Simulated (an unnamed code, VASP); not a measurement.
# One calculation of Ti2S2O3, two programs

```
O Ti S
1.0
     2.59705    1.49941    4.13353
    -2.59705    1.49941    4.13353
     0.00000   -2.99882    4.13353
O Ti S
3 2 2
Direct
  0.00000 0.00000 0.50000
  0.50000 0.00000 0.00000
  0.00000 0.50000 0.00000
  0.24013 0.24013 0.24013
  0.75987 0.75987 0.75987
  0.00000 0.00000 0.00000
  0.50000 0.50000 0.50000
```

Alike in both runs: task single point; functional r2SCAN; k mesh 5 × 5 × 5; occupations fermi-dirac, width 0.0195 eV; collinear spin; Hubbard terms Ti d U = 4.79 eV, O p U = 6.4 eV.

```csv
,VASP,unnamed code
version,VASP 6.6.1,unnamed code
potentials or method,"VASP PAW PBE potentials, release 64 (O, Ti_sv, S)",PAW plane waves
plane-wave cutoff (eV),660,500
valence electrons in the cell,54,54
```

VASP gave:

* pressure (GPa): 23.2
* traceless stress, the component that is largest in VASP (GPa): -6.24
* rms of the force components (eV/Å): 1.055
* net moment per atom (μB): 0.00
* size of the moment on the site where the two differ most (μB): 0.00

Which values does the unnamed code return?

Pressure (GPa): 31.2; traceless stress, the component that is largest in VASP (GPa): 0.32; rms of the force components (eV/Å): 1.537; net moment per atom (μB): 0.00; size of the moment on the site where the two differ most (μB): 1.15.

VASP's potentials were made for PBE, not for r2SCAN. Site moments also hang on the region over which each program counts them. The programs project onto different local orbitals, so the same U acts differently, and such runs can settle in different states. Atom by atom the forces differ by 0.482 eV/Å (rms over components). The unnamed code's warnings: filled band counts differ across k points, seeded moment not kept, stability check not made, structure snapped to symmetry.
